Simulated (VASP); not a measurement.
# Mg in VASP: further runs, part 2 of 2

VASP 6.6.1. The steps go on from the part before.

### Step 3. Single point, PBE

This run uses another cell than the first one.

INCAR reads:

```
PREC = Accurate ; ENCUT = 520
EDIFF = 1E-7 ; ISMEAR = 0
SIGMA = 0.1 ; LREAL = False
LASPH = True ; NELM = 60
ALGO = Normal ; ISIF = 2
LWAVE = False ; LCHARG = False
LDIPOL = True ; IDIPOL = 3
DIPOL = 0.5 0.5 0.294 ; GGA = PE
NBANDS = 10
```

KPOINTS reads:

```
regular mesh
0
Gamma
  12 12 1
```

POSCAR reads:

```
Mg
1.0
    6.0200539005      0.0000000000      0.0000000000
   -3.0100269503      5.2135196100      0.0000000000
    0.0000000000      0.0000000000     23.8000000000
Mg
3
Direct
    0.5000000000      0.0000000000      0.2941176471
    0.0000000000      0.5000000000      0.2941176471
    0.5000000000      0.5000000000      0.2941176471
```

Potentials or basis: VASP PAW PBE potentials, release 64 (Mg).

The run is started by

```
> cat potpaw_PBE.64/Mg/POTCAR > POTCAR
> mpirun -np 1 vasp_std > vasp.out
```

OUTCAR:

```text
PREC = Accurate
   ENCUT = 520
   EDIFF = 1E-7
   ISMEAR = 0
   LREAL = False
   LASPH = True
   NELM = 60
   ISIF = 2
   GGA = PE

 ion  position               nearest neighbor table
   1  0.500  0.000  0.294-   2 3.01   2 3.01   3 3.01   3 3.01
   2  0.000  0.500  0.294-   1 3.01   1 3.01   3 3.01   3 3.01
   3  0.500  0.500  0.294-   2 3.01   2 3.01   1 3.01   1 3.01

  LATTYP: Found a hexagonal cell.
 ALAT       =     6.0200539005
 C/A-ratio  =     3.9534529746

  Lattice vectors:

 A1 = (   6.0200539005,   0.0000000000,   0.0000000000)
 A2 = (  -3.0100269503,   5.2135196100,   0.0000000000)
 A3 = (   0.0000000000,   0.0000000000,  23.8000000000)

Analysis of symmetry for initial positions (statically):
=====================================================================
 Subroutine PRICEL returns:
 Original cell was already a primitive cell.

 Routine SETGRP: Setting up the symmetry group for a
 hexagonal supercell.

 Subroutine GETGRP returns: Found 24 space group operations
 (whereof 12 operations were pure point group operations)
 out of a pool of 24 trial point group operations.

The static configuration has the point symmetry C_6v.
 The point group associated with its full space group is D_6h.

Analysis of symmetry for dynamics (positions and initial velocities):
=====================================================================
 Subroutine PRICEL returns:
 Original cell was already a primitive cell.

 Routine SETGRP: Setting up the symmetry group for a
 hexagonal supercell.

 Subroutine GETGRP returns: Found 24 space group operations
 (whereof 12 operations were pure point group operations)
 out of a pool of 24 trial point group operations.

The dynamic configuration has the point symmetry C_6v.
 The point group associated with its full space group is D_6h.

 Subroutine INISYM returns: Found 24 space group operations
 (whereof 12 operations are pure point group operations),
 and found     1 'primitive' translations

----------------------------------------------------------------------------------------

                                     Primitive cell

  volume of cell :     746.9789

  direct lattice vectors                    reciprocal lattice vectors
     6.020053900  0.000000000  0.000000000     0.166111470  0.095904502  0.000000000
    -3.010026950  5.213519610  0.000000000     0.000000000  0.191809003  0.000000000
     0.000000000  0.000000000 23.800000000     0.000000000  0.000000000  0.042016807

  length of vectors
     6.020053900  6.020053901 23.800000000     0.191809003  0.191809003  0.042016807

  position of ions in fractional coordinates (direct lattice)
     0.500000000  0.000000000  0.294117647
     1.000000000  0.500000000  0.294117647
     0.500000000  0.500000000  0.294117647

  ion indices of the primitive-cell ions
   primitive index   ion index
                 1           1
                 2           2
                 3           3

----------------------------------------------------------------------------------------

 KPOINTS: regular mesh

Automatic generation of k-mesh.
 Grid dimensions read from file:
 generate k-points for:   12   12    1

[... 42 lines left out ...]
   dimension x,y,z NGX =    48 NGY =   48 NGZ =  180
   dimension x,y,z NGXF=    96 NGYF=   96 NGZF=  360
   ions per type =               3
   NGX,Y,Z   is equivalent  to a cutoff of  13.26, 13.26, 12.57 a.u.
   NGXF,Y,Z  is equivalent  to a cutoff of  26.51, 26.51, 25.15 a.u.
 SYSTEM =  unknown system
   PREC   = accura    normal or accurate (medium, high low for compatibility)
   ISTART =      0    job   : 0-new  1-cont  2-samecut
   ICHARG =      2    charge: 1-file 2-atom 10-const
   ISPIN  =      1    spin polarized calculation?
   LNONCOLLINEAR =      F non collinear calculations
   LSORBIT =      F    spin-orbit coupling
   LASPH  =      T    aspherical Exc in radial PAW
   ENCUT  =  520.0 eV  38.22 Ry    6.18 a.u.  11.19 11.19 44.25*2*pi/ulx,y,z
   NELM   =     60;   NELMIN=  2; NELMDL= -5     # of ELM steps
   EDIFF  = 0.1E-06   stopping-criterion for ELM
   LREAL  =      F    real-space projection
   EDIFFG = 0.1E-05   stopping-criterion for IOM
   NSW    =      0    number of steps for IOM
   IBRION =     -1    ionic relax: 0-MD 1-quasi-New 2-CG
   NFREE  =      0    steps in history (QN), initial steepest desc. (CG)
   ISIF   =      2    stress and relaxation
   ISYM   =      2    0-nonsym 1-usesym 2-fastsym
   POTIM  = 0.5000    time-step for ionic-motion
   TEBEG  =    0.0;   TEEND  =   0.0 temperature during run
   PSTRESS=    0.0 pullay stress
   NELECT =       6.0000    total number of electrons
   NUPDOWN=      -1.0000    fix difference up-down
   EMIN   =  10.00;   EMAX   =-10.00  energy-range for DOS
   EFERMI =   0.00;   METHOD = LEGACY
   ISMEAR =     0;   SIGMA  =   0.10  broadening in eV -4-tet -1-fermi 0-gaus
   EFERMI_NEDOS =   21; number of points for ismear=-14 and -15
   IALGO  =     38    algorithm
   IMIX   =      4    mixing-type and parameters
     AMIX     =   0.40;   BMIX     =  1.00
     AMIX_MAG =   1.60;   BMIX_MAG =  1.00
  volume/ion in A,a.u.               =     248.99      1680.29
  Fermi-wavevector in a.u.,A,eV,Ry     =   0.327861  0.619567  1.462525  0.107493
  Thomas-Fermi vector in A             =   1.220952
   LORBIT       =      0    0 simple, 1 ext, 2 COOP (PROOUT), +10 PAW based schemes
   GGA     = PE    functional components
   LHFCALC =     F    Hartree Fock is set to
   AEXX    =    0.0000 exact exchange contribution
   IVDW    =     0    specifies the selected vdW correction
   LEPSILON=     F    determine dielectric tensor
   LRPA    =     F    only Hartree local field effects (RPA)
 non-spin polarized calculation
 Gauss-broadening in eV      SIGMA  =   0.10
  energy-cutoff  :      520.00
  volume of cell :      746.98
 maximum number of plane-waves:     20138
 NGX is ok and might be reduce to    48

 dipolmoment           0.000000      0.000000     -0.000002 electrons x Angstroem

 number of electron       6.0000000 magnetization

 dipolmoment           0.000000      0.000000      0.000003 electrons x Angstroem

 Free energy of the ion-electron system (eV)
  ---------------------------------------------------
  ext. energy  EPLUGINS =         0.00000000
  ---------------------------------------------------
  free energy    TOTEN  =        -1.70934793 eV

  energy without entropy =       -1.69353781  energy(sigma->0) =       -1.70144287

 E-fermi :  -2.6774     XC(G=0):  -1.5689

 val. band max:       -2.7232332972   @ k =   0.3333   0.0000   0.0000
 cond. band min:      -2.6741239901   @ k =   0.1667   0.0833   0.0000
 fundamental gap:      0.0491093071
 Fermi energy:        -2.6773894846

 k-point     1 :       0.0000    0.0000    0.0000
  band No.  band energies     occupation
      1      -7.2161      2.00000
      2      -3.2040      2.00000
      3      -2.9141      1.99918
      4      -1.6884      0.00000
      5      -1.6884      0.00000
      6      -1.4150      0.00000
      7      -1.4150      0.00000
      8      -0.1591      0.00000
      9       0.5492      0.00000
     10       0.5809      0.00000
[... 222 lines left out ...]
 k-point    19 :       0.3333    0.3333    0.0000
  band No.  band energies     occupation
      1      -5.8263      2.00000
      2      -5.8263      2.00000
      3      -4.0930      2.00000
      4      -1.4961      0.00000
      5      -1.4961      0.00000
      6      -0.3610      0.00000
      7      -0.3610      0.00000
      8      -0.1761      0.00000
      9       1.5951      0.00000
     10       1.5991      0.00000

------------------------ aborting loop because EDIFF is reached ----------------------------------------

 vacuum level on the upper side and lower side of the slab       (xc-potential included)        -0.010        -0.010

  FORCE on cell =-STRESS in cart. coord.  units (eV):
  Direction    XX          YY          ZZ          XY          YZ          ZX
  --------------------------------------------------------------------------------------
  -------------------------------------------------------------------------------------
  Total       -0.0199284     -0.0199284     -0.0007147      0.0000000      0.0000000      0.0000000
  in kB       -0.0427440     -0.0427440     -0.0015330      0.0000000      0.0000000      0.0000000
  external PRESSURE =      -0.0290070 kB  Pullay stress =       0.0000000 kB

 VOLUME and BASIS-vectors are now :
 -----------------------------------------------------------------------------
  energy-cutoff  :      520.00
  volume of cell :      746.98
      direct lattice vectors                 reciprocal lattice vectors
     6.020053900  0.000000000  0.000000000     0.166111470  0.095904502  0.000000000
    -3.010026950  5.213519610  0.000000000     0.000000000  0.191809003  0.000000000
     0.000000000  0.000000000 23.800000000     0.000000000  0.000000000  0.042016807

 POSITION                                       TOTAL-FORCE (eV/Angst)
 -----------------------------------------------------------------------------------
      3.01003      0.00000      7.00000         0.000000     -0.000000     -0.000000
     -1.50501      2.60676      7.00000        -0.000000      0.000000      0.000000
      1.50501      2.60676      7.00000         0.000000      0.000000      0.000000
 -----------------------------------------------------------------------------------
    total drift:                               -0.000000     -0.000000      0.000001

  FREE ENERGIE OF THE ION-ELECTRON SYSTEM (eV)
  ---------------------------------------------------
  free  energy   TOTEN  =        -1.7093479304 eV

  energy  without entropy=       -1.6935378088  energy(sigma->0) =       -1.70144287

 vacuum level on the upper side and lower side of the slab         0.615         0.615
```

OSZICAR:

```text
N       E                     dE             d eps       ncg     rms          rms(c)
DAV:   1     0.135093376216E+02    0.13509E+02   -0.12059E+03   380   0.319E+02
DAV:   2    -0.953055685159E+00   -0.14462E+02   -0.14125E+02   564   0.370E+01
DAV:   3    -0.176625800862E+01   -0.81320E+00   -0.80067E+00   542   0.104E+01
DAV:   4    -0.177892135668E+01   -0.12663E-01   -0.12658E-01   506   0.156E+00
DAV:   5    -0.177930718096E+01   -0.38582E-03   -0.38581E-03   562   0.277E-01    0.150E+00
DAV:   6    -0.173784706547E+01    0.41460E-01   -0.17635E-02   432   0.429E-01    0.939E-01
DAV:   7    -0.170757464438E+01    0.30272E-01   -0.66021E-02   462   0.818E-01    0.101E-01
DAV:   8    -0.170889577563E+01   -0.13211E-02   -0.69625E-03   426   0.296E-01    0.544E-02
DAV:   9    -0.170874203723E+01    0.15374E-03   -0.42930E-04   546   0.789E-02    0.308E-02
DAV:  10    -0.170876896460E+01   -0.26927E-04   -0.79636E-04   430   0.759E-02    0.107E-02
DAV:  11    -0.170884653268E+01   -0.77568E-04   -0.35192E-05   408   0.226E-02    0.110E-02
DAV:  12    -0.170912147878E+01   -0.27495E-03   -0.68135E-05   388   0.301E-02    0.491E-03
DAV:  13    -0.170920791272E+01   -0.86434E-04   -0.63450E-06   402   0.134E-02    0.257E-03
DAV:  14    -0.170930244001E+01   -0.94527E-04   -0.94399E-06   424   0.103E-02    0.113E-03
DAV:  15    -0.170933557441E+01   -0.33134E-04   -0.18324E-06   468   0.395E-03    0.681E-04
DAV:  16    -0.170934374701E+01   -0.81726E-05   -0.38710E-07   442   0.147E-03    0.218E-04
DAV:  17    -0.170934789288E+01   -0.41459E-05   -0.22039E-07   472   0.859E-04    0.141E-04
DAV:  18    -0.170934793042E+01   -0.37535E-07   -0.61799E-09   532   0.234E-04
   1 F= -.17093479E+01 E0= -.17014429E+01  d E =-.158101E-01
```

stdout:

```text
POSCAR found type information on POSCAR Mg
 POSCAR found :  1 types and       3 ions
 scaLAPACK will be used
 LDA part: xc-table for (Slater+PW92), standard interpolation
 POSCAR, INCAR and KPOINTS ok, starting setup
 FFT: planning ... GRIDC
 FFT: planning ... GRID_SOFT
 FFT: planning ... GRID
 WAVECAR not read
 entering main loop
```

It took 1.7 min on 1 thread of Intel Xeon 6975P-C (Granite Rapids), shared host; peak memory 0.83 GiB.

What came out:

- Free energy: -1.7093 eV
- Band gap on the k mesh: zero (bands 3 and 4 overlap by 0.07 eV)

### Step 4. Single point, PBE

This run uses another cell than the first one.

INCAR reads:

```
SYSTEM = Mg
  ALGO = Normal
  DIPOL = 0.5 0.5 0.294
  EDIFF = 1E-6
  ENCUT = 520
  GGA = PE
  IDIPOL = 3
  ISIF = 2
  ISMEAR = 0
  LASPH = .True.
  LCHARG = .False.
  LDIPOL = .True.
  LREAL = .False.
  LWAVE = .False.
  NBANDS = 10
  NELM = 60
  PREC = Accurate
  SIGMA = 0.1
```

KPOINTS reads:

```
k-points
0
Gamma
  12 12 1
  0 0 0
```

POSCAR reads:

```
Mg
1.0
    5.9853067718      0.0000000000      0.0000000000
   -2.9926533859      5.1834277138      0.0000000000
    0.0000000000      0.0000000000     23.8000000000
Mg
3
Direct
    0.5000000000      0.0000000000      0.2941176471
    0.0000000000      0.5000000000      0.2941176471
    0.5000000000      0.5000000000      0.2941176471
```

The run is started by

```
> cat potpaw_PBE.64/Mg/POTCAR > POTCAR
> mpirun -np 1 vasp_std > vasp.out
```

Wall time 1.7 min (1 thread of Intel Xeon 6975P-C (Granite Rapids), shared host); peak memory 0.83 GiB.

The run converged. Its results:

```
Free energy            : -1.7086 eV
Band gap on the k mesh : zero (bands 3 and 4 overlap by 0.07 eV)
```

Levels at points of the mesh, in eV from the Fermi level:
| k point | band 1 | band 2 | band 3 | band 4 | band 5 | band 6 |
| --- | --- | --- | --- | --- | --- | --- |
| (0.00, 0.00, 0.00) | -4.57 | -0.52 | -0.25 | 1.04 | 1.04 | 1.28 |
| (0.50, 0.00, 0.00) | -3.61 | -2.86 | -0.17 | 0.01 | 0.74 | 1.39 |

### Step 5. The runs side by side

```tsv
cell	k mesh	gap on the mesh (eV)
a = 5.216, b = 5.216, c = 14.000 Å, angles 90.0, 90.0, 120.0°, 3 atoms	6 × 6 × 1	none
a = 6.020, b = 6.020, c = 23.800 Å, angles 90.0, 90.0, 120.0°, 3 atoms	12 × 12 × 1	none
a = 5.985, b = 5.985, c = 23.800 Å, angles 90.0, 90.0, 120.0°, 3 atoms	12 × 12 × 1	none
```

Alike in all rows: task single point; level PBE; potentials or basis VASP PAW PBE potentials, release 64 (Mg); no spin polarisation; cutoff (eV) 520; smearing gaussian 0.1 eV.

Absolute energies hang on the potentials; compare differences alone.

The gap in the log of VASP goes by the Fermi energy; the results here count the filled bands.